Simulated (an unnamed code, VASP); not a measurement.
**One calculation of Be2C, two programs**

```
Be C
1.0
     0.00000    2.12618    2.12618
     2.12618    0.00000    2.12618
     2.12618    2.12618    0.00000
Be C
2 1
Direct
  0.25000 0.25000 0.25000
  0.75000 0.75000 0.75000
  0.00000 0.00000 0.00000
```

Alike in both runs: task single point; functional PBEsol; k mesh 10 × 10 × 10; occupations gaussian, width 0.05 eV; no spin polarisation.

|  | VASP | unnamed code |
| --- | --- | --- |
| version | VASP 6.6.1 | unnamed code |
| potentials or method | VASP PAW PBE potentials, release 64 (Be, C) | scalar-relativistic, plane waves, PAW |
| plane-wave cutoff (eV) | 600 | 420 |
| valence electrons in the cell | 8 | 8 |

|  | VASP | unnamed code | unnamed code less VASP |
| --- | --- | --- | --- |
| gap on the k mesh at the Fermi level (eV) | 1.08 | 1.09 | +0.011 |
| least direct gap on the mesh (eV) | 4.18 | 4.19 | +0.008 |
| pressure (GPa) | 9.7 | 9.0 | -0.64 |

VASP's potentials were made for PBE, not for PBEsol.

Cost of the runs:

|  | VASP | unnamed code |
| --- | --- | --- |
| wall time | not given | 0.41 s |
| run on | 1 core | 4 threads |
| processor | Intel Xeon 8259CL | Arm Neoverse V1 |
| launch command | `mpirun -np 1 vasp_std > vasp.out` | `dft run input.yaml --threads 4 --pin off --max-ram 8192MiB --backend cpu --events-out ev --progress --plain --runs-dir out` |

Each time is that of a single run on a shared host, so it is rough. A time includes anything else that the run computed. The unnamed code was a development build.
